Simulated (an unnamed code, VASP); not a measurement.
Two plane-wave programs on BaTiO3

Contents of POSCAR:

```
BaTiO3
1.0
    2.8276671207      1.6325543733      2.3177320127
   -2.8276671207      1.6325543733      2.3177320127
    0.0000000000     -3.2651087466      2.3177320127
Ba Ti O
1 1 3
Direct
   -0.0019543295     -0.0019543295     -0.0019543295
    0.4863644942      0.4863644942      0.4863644942
    0.5100996181      0.5100996181      0.0166905991
    0.0166905991      0.5100996181      0.5100996181
    0.5100996181      0.0166905991      0.5100996181
```

File INCAR.step1:

```
  ALGO = Normal
  EDIFF = 1E-4
  ENCUT = 520
  GGA = PE
  ISMEAR = -1
  LASPH = T
  LCHARG = F
  LREAL = F
  LWAVE = T
  NBANDS = 28
  NELM = 60
  PREC = Accurate
  SIGMA = 0.02
```

The input INCAR.step2:

```
  ALGO = Normal
  EDIFF = 1E-8
  ENCUT = 520
  ISIF = 2
  ISMEAR = -1
  ISTART = 1
  LASPH = T
  LCHARG = F
  LEFG = T
  LMIXTAU = T
  LREAL = F
  LWAVE = F
  METAGGA = R2SCAN
  NBANDS = 28
  NELM = 60
  PREC = Accurate
  SIGMA = 0.02
```

Contents of KPOINTS:

```
k-points
0
Gamma
  8 8 8
```

Input for the unnamed code:

```yaml
crystal:
  lattice:
    - [2.8276671207, 1.6325543733, 2.3177320127]
    - [-2.8276671207, 1.6325543733, 2.3177320127]
    - [0.0, -3.2651087466, 2.3177320127]
  atoms:
    - { symbol: Ba, position: [-0.0019543295, -0.0019543295, -0.0019543295] }
    - { symbol: Ti, position: [0.4863644942, 0.4863644942, 0.4863644942] }
    - { symbol: O, position: [0.5100996181, 0.5100996181, 0.0166905991] }
    - { symbol: O, position: [0.0166905991, 0.5100996181, 0.5100996181] }
    - { symbol: O, position: [0.5100996181, 0.0166905991, 0.5100996181] }
kpoints:
  mp_grid: { grid: [8, 8, 8] }
scf:
  occupations: { method: fermi_dirac, width: 0.02 }
hamiltonian:
  xc: r2scan
  pseudopotentials: { kind: paw }
output:
  forces: true
  stress: true
  populations: true
  efg:
    quadrupole_moments_barn: { Ba: 0.236, Ti: 0.247, O: -0.02558 }
    contact_densities: true
  write_density: true
  write_potential: true
  elf: true
  volumetric_format: npy
```

Alike in both runs: task electric field gradients; functional r2SCAN; k mesh 8 × 8 × 8; occupations fermi-dirac, width 0.02 eV; no spin polarisation.

```csv
,VASP,unnamed code
version,VASP 6.6.1,unnamed code
potentials or method,"VASP PAW PBE potentials, release 64 (Ba_sv, Ti_sv, O)","plane-wave PAW, scalar-relativistic"
plane-wave cutoff (eV),520,500
valence electrons in the cell,40,40
```

|  | VASP | unnamed code | unnamed code less VASP |
| --- | --- | --- | --- |
| gap on the k mesh at the Fermi level (eV) | 2.70 | 2.72 | +0.021 |
| pressure (GPa) | 3.4 | 1.4 | -2.03 |
| traceless stress, the component that is largest in VASP (GPa) | 0.02 | 0.08 | +0.065 |
| rms of the force components (eV/Å) | 0.038 | 0.040 | +0.0016 |
| size of Vzz on the site where it differs most (V/Å²) | 25.2 | 25.6 | +0.39 |

VASP's potentials were made for PBE, not for r2SCAN. Atom by atom the forces differ by 0.057 eV/Å (rms over components). The functional is the same, so the differences come from potentials, cutoffs and numerics.

Spin-orbit coupling is off throughout.

Cost of the runs:

|  | unnamed code | VASP |
| --- | --- | --- |
| wall time | 21 s | not given |
| run on | 1 thread | 1 core |
| processor | Intel Xeon Platinum 8488C (Sapphire Rapids) | Intel Xeon 6975P-C (Granite Rapids) |
| launch command | `dft run input.yaml --threads 1 --pin off --max-ram 3072MiB --backend cpu --events-out ev --progress --plain --runs-dir out` | `mpirun -np 1 vasp_std > vasp.out` |

Each run was timed once on a host shared with other jobs, which can slow it. A run may also have computed things that aren't shown. The unnamed code was a development build. These times show the scale of the cost.
